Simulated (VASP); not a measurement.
Write the native input for VASP 6.6.1 that does the following.

| Property | Result |
| --- | --- |
| Task | single point |
| Functional | r2SCAN |
| Potentials or basis | VASP PAW PBE potentials, release 64 (Ta_pv, N) |
| Cutoff | 520 eV |
| k mesh | 18 × 18 × 14 |
| Occupations | gaussian, width 0.1 eV |
| Spin | no spin polarisation |
| Dipole correction | no |
| Further INCAR settings | ALGO = Normal; EDIFF = 1e-07; NBANDS = 15 |

Crystal: TaN.

```
Ta N
1.0
     2.96697    0.00000    0.00000
    -1.48348    2.56947    0.00000
     0.00000    0.00000    2.90977
Ta N
1 1
Direct
  0.33333 0.66667 0.50000
  0.00000 0.00000 0.00000
```

These files were run (other wordings do the same):

POSCAR

```
TaN
1.0
    2.9669660113      0.0000000000      0.0000000000
   -1.4834830056      2.5694679380      0.0000000000
    0.0000000000      0.0000000000      2.9097674418
Ta N
1 1
Direct
    0.3333333333      0.6666666667      0.5000000000
    0.0000000000      0.0000000000      0.0000000000
```

INCAR.step1

```
SYSTEM = TaN
ALGO = Normal
EDIFF = 1E-4
ENCUT = 520
GGA = PE
ISMEAR = 0
LASPH = .True.
LCHARG = .False.
LREAL = .False.
LWAVE = .True.
NBANDS = 15
NELM = 60
PREC = Accurate
SIGMA = 0.1
```

INCAR.step2

```
SYSTEM = TaN
ALGO = Normal
EDIFF = 1E-7
ENCUT = 520
ISIF = 2
ISMEAR = 0
ISTART = 1
LASPH = .True.
LCHARG = .False.
LMIXTAU = .True.
LREAL = .False.
LWAVE = .False.
METAGGA = R2SCAN
NBANDS = 15
NELM = 60
PREC = Accurate
SIGMA = 0.1
```

KPOINTS

```
k-points
0
Gamma
  18 18 14
  0 0 0
```

Potentials or basis: VASP PAW PBE potentials, release 64 (Ta_pv, N).

Launch:

```bash
$ cat potpaw_PBE.64/Ta_pv/POTCAR potpaw_PBE.64/N/POTCAR > POTCAR
$ cp INCAR.step1 INCAR
$ mpirun -np 1 vasp_std > vasp.out
$ cp INCAR.step2 INCAR
$ mpirun -np 1 vasp_std > vasp.out
```

Results of the run:

- Pressure: -8.5 GPa
- Band gap on the k mesh: zero (bands 8 and 9 overlap by 0.24 eV)

Caveat: the cell stands under tension; the PAW data sets were made with another functional, which shifts forces and pressure a little; spin-orbit coupling is left out, which moves the levels of the heavy elements.

It took 5 min on 1 thread of Intel(R) Xeon(R) Platinum 8375C CPU @ 2.90GHz (Ice Lake), on a shared host, peak memory 0.22 GiB.
